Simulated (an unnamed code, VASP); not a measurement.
One calculation of PbO, two programs

The input INCAR:

```
SYSTEM = PbO
ALGO     = Normal         ! electronic algorithm
EDIFF    = 1E-6           ! SCF threshold, eV
ENCUT    = 600            ! plane-wave cutoff, eV
GGA      = PS             ! functional
GGA_COMPAT= .FALSE.      
ISIF     = 2              ! what is computed and relaxed
ISMEAR   = -1             ! smearing method
LASPH    = .TRUE.         ! aspherical terms in the spheres
LCHARG   = .FALSE.        ! write CHGCAR
LNONCOLLINEAR= .TRUE.         ! non-collinear magnetism
LORBIT   = 11             ! projections on sites
LORBMOM  = .TRUE.       
LREAL    = .FALSE.        ! projectors in reciprocal space
LSORBIT  = .TRUE.         ! spin-orbit coupling
LWAVE    = .FALSE.        ! write WAVECAR
MAGMOM   = 0 0 0 0 0 0 0 0 0 0 0 0 ! initial moments
NBANDS   = 54             ! bands
NELM     = 200            ! most SCF steps
PREC     = Accurate       ! precision mode
SIGMA    = 0.05           ! smearing width, eV
```

File KPOINTS:

```
k-points
0
G
  7 7 6
  0 0 0
```

The input POSCAR:

```
PbO
1.0
    3.9900000000      0.0000000000      0.0000000000
    0.0000000000      3.9900000000      0.0000000000
    0.0000000000      0.0000000000      5.0100000000
Pb O
2 2
Direct
    0.5000000000      0.0000000000      0.7600000000
    0.0000000000      0.5000000000      0.2400000000
    0.5000000000      0.5000000000      0.0000000000
    0.0000000000      0.0000000000      0.0000000000
```

File input.yaml:

```yaml
crystal:
  lattice:
    - [3.99, 0.0, 0.0]
    - [0.0, 3.99, 0.0]
    - [0.0, 0.0, 5.01]
  atoms:
    - { symbol: Pb, position: [0.5, 0.0, 0.76] }
    - { symbol: Pb, position: [0.0, 0.5, 0.24] }
    - { symbol: O, position: [0.5, 0.5, 0.0] }
    - { symbol: O, position: [0.0, 0.0, 0.0] }
hamiltonian:
  xc: pbesol
  pseudopotentials: { kind: paw_fr }
magnetization:
  noncollinear: true
  spin_orbit: true
kpoints:
  mp_grid: { grid: [7, 7, 6] }
  band_path:
    path:
      - [[0.0, 0.0, 0.0], [0.0, 0.5, 0.0], [0.5, 0.5, 0.0], [0.0, 0.0, 0.0], [0.0, 0.0, 0.5], [0.0, 0.5, 0.5], [0.5, 0.5, 0.5], [0.0, 0.0, 0.5]]
      - [[0.0, 0.5, 0.0], [0.0, 0.5, 0.5]]
      - [[0.5, 0.5, 0.0], [0.5, 0.5, 0.5]]
    npoints: 14
scf:
  occupations: { method: fermi_dirac, width: 0.05 }
  n_extra_bands: 10
output:
  forces: true
  stress: true
  eigenvalues: true
  fatbands: false
  write_density: true
  write_potential: true
  elf: true
  volumetric_format: npy
```

Alike in both runs: functional PBEsol; k mesh 7 × 7 × 6; occupations fermi-dirac, width 0.05 eV; non-collinear spin, spin-orbit coupling.

```csv
,VASP,unnamed code
version,VASP 6.6.1,unnamed code
potentials or method,"VASP PAW PBE potentials, release 64 (Pb_d, O)",unnamed-code PAW
plane-wave cutoff (eV),600,420
valence electrons in the cell,40,40
task,single point,band structure
```

|  | VASP | unnamed code | unnamed code less VASP |
| --- | --- | --- | --- |
| pressure (GPa) | -1.0 | -1.1 | -0.13 |
| traceless stress, the component that is largest in VASP (GPa) | -0.07 | 0.05 | +0.121 |
| rms of the force components (eV/Å) | 0.108 | 0.120 | +0.0125 |

VASP's potentials were made for PBE, not for PBEsol. Atom by atom the forces differ by 0.012 eV/Å (rms over components). The functional is the same, so the differences come from potentials, cutoffs and numerics.

Noted on the unnamed code's run: the k mesh misses the band edges, so the gap on the mesh is wider than the one along the path.

How long it took:

|  | VASP | unnamed code |
| --- | --- | --- |
| wall time | not given | 42 s |
| run on | 1 core | 2 threads |
| processor | Intel Xeon 6975P-C (Granite Rapids) | AMD EPYC 7R13 (Zen 3) |
| launch command | `mpirun -np 1 vasp_ncl > vasp.out` | `dft run input.yaml --threads 2 --pin off --max-ram 5632MiB --backend cpu --events-out ev --progress --plain --runs-dir out` |

Each run was timed once on a host shared with other jobs, which can slow it. A run may also have computed things that aren't shown. The unnamed code was a development build.
